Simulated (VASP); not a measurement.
Wanted: the native input for a VASP 6.6.1 run.

```
Task                   : single point
Functional             : PBE
Potentials or basis    : VASP PAW PBE potentials, release 64 (Fe)
Cutoff                 : 600 eV
k mesh                 : 20 × 20 × 20
Occupations            : fermi-dirac, width 0.05 eV
Spin                   : collinear spin, ferromagnetic start
Starting moments       : [2.55] μB
Dipole correction      : no
Further INCAR settings : ALGO = Normal; EDIFF = 1e-06; NBANDS = 14
```

The structure of Fe lies in POSCAR:

```
Fe
1.0
   -1.4430000000      1.4430000000      1.4430000000
    1.4430000000     -1.4430000000      1.4430000000
    1.4430000000      1.4430000000     -1.4430000000
Fe
1
Direct
    0.0000000000      0.0000000000      0.0000000000
```

The input as run:

INCAR

```
SYSTEM = Fe
PREC     = Accurate       ! precision mode
ENCUT    = 600            ! plane-wave cutoff, eV
EDIFF    = 1E-6           ! SCF threshold, eV
ISMEAR   = -1             ! smearing method
SIGMA    = 0.05           ! smearing width, eV
LREAL    = .FALSE.        ! projectors in reciprocal space
LASPH    = .TRUE.         ! aspherical terms in the spheres
NELM     = 200            ! most SCF steps
ALGO     = Normal         ! electronic algorithm
ISIF     = 2              ! what is computed and relaxed
LWAVE    = .FALSE.        ! write WAVECAR
LCHARG   = .TRUE.         ! write CHGCAR
ISPIN    = 2              ! spin polarisation
MAGMOM   = 2.55           ! initial moments
LORBIT   = 11             ! projections on sites
LMAXMIX  = 4              ! l up to which the mixer works
GGA      = PE             ! functional
LELF     = .TRUE.         ! ELF
LVHAR    = .TRUE.       
NBANDS   = 14             ! bands
GGA_COMPAT= .FALSE.
```

KPOINTS

```
regular mesh
0
G
  20 20 20
  0 0 0
```

Potentials or basis: VASP PAW PBE potentials, release 64 (Fe).

The run is started by

```bash
$ cat potpaw_PBE.64/Fe/POTCAR > POTCAR
$ mpirun -np 1 vasp_std > vasp.out
```

Results of the run:

```
Pressure                                              : -9.4 GPa
Net moment                                            : 2.29 μB per cell
Site moments                                          : Fe +2.29 μB
Valence electrons inside the program's atomic spheres : Fe 7.16
```

Caveat: the cell stands under tension.

Run time: 84 s on 1 thread of Intel Xeon 8481C (shared host), peak memory 0.19 GiB.
